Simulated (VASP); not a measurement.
TaN, 4 atoms in the cell. Symmetry: P2_1, No. 4, monoclinic system. Conventional cell: a = 2.889 Å, b = 5.860 Å, c = 2.889 Å, α = 90.00°, β = 120.00°, γ = 90.00°. Within 3.0 Å of Ta (site symmetry 1) lie 6 N at 2.14 to 2.30 Å and 8 Ta at 2.89 to 2.94 Å. N (site symmetry 1) has 6 Ta at 2.14 to 2.30 Å and 6 N at 2.89 Å within 2.9 Å.  This cell differs from its parent crystal: atoms displaced along several vibrational modes.

- Program: VASP 6.6.1
- Task: single point
- Functional: PBEsol
- Potentials or basis: VASP PAW PBE potentials, release 64 (Ta_sv_GW, N)
- Cutoff: 700 eV
- k mesh: 15 × 15 × 8
- Occupations: gaussian, width 0.15 eV
- Spin: no spin polarisation
- Dipole correction: no
- Further INCAR settings: ALGO = Normal; EDIFF = 1e-06; NBANDS = 26

Potentials or basis: VASP PAW PBE potentials, release 64 (Ta_sv_GW, N).

Command:

```sh
$ cat potpaw_PBE.64/Ta_sv_GW/POTCAR potpaw_PBE.64/N/POTCAR > POTCAR
$ mpirun -np 1 vasp_std > vasp.out
```

Hardware: 1 thread of Intel(R) Xeon(R) 6975P-C (Granite Rapids), with other jobs on the host.

Question: How long does it take, and how much memory?

Answer: It took 11 min on 1 thread of Intel(R) Xeon(R) 6975P-C (Granite Rapids), on a shared host, peak memory 0.89 GiB. Counts: scf iterations 21, k points 565.
